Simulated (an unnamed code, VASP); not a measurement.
**Two plane-wave programs on K2S**

```
K S
1.0
     0.00000    3.73178    3.73178
     3.73178    0.00000    3.73178
     3.73178    3.73178    0.00000
K S
2 1
Direct
  0.75000 0.75000 0.75000
  0.25000 0.25000 0.25000
  0.00000 0.00000 0.00000
```

Alike in both runs: functional PBE; k mesh 6 × 6 × 6; occupations gaussian, width 0.02 eV; no spin polarisation.

The unnamed code relaxed the structure, and its values are those at the end. VASP's run is a single point on that final structure, the one shown.

|  | VASP | unnamed code |
| --- | --- | --- |
| version | VASP 6.6.1 | unnamed code |
| potentials or method | VASP PAW PBE potentials, release 64 (K_sv, S), cutoff 500 eV | scalar-relativistic, plane waves, PAW |
| valence electrons in the cell | 24 | 24 |

|  | VASP | unnamed code | unnamed code less VASP |
| --- | --- | --- | --- |
| gap on the k mesh at the Fermi level (eV) | 2.32 | 2.32 | +0.001 |
| least direct gap on the mesh (eV) | 2.49 | 2.50 | +0.003 |
| pressure (GPa) | 0.0 | 0.0 | -0.03 |

Run times:

|  | unnamed code | VASP |
| --- | --- | --- |
| wall time | 22 s | not given |
| run on | 1 thread | 1 core |
| processor | Arm Neoverse N1 | Intel Xeon Platinum 8488C (Sapphire Rapids) |
| launch command | `dft run input.yaml --threads 1 --pin off --max-ram 1331MiB --backend cpu --events-out ev --progress --plain --runs-dir out` | `mpirun -np 1 vasp_std > vasp.out` |

Each run was timed once on a shared host, so it is rough. The unnamed code's time covers its whole relaxation, of 6 steps. The unnamed code was a development build. These times show the scale of the cost.
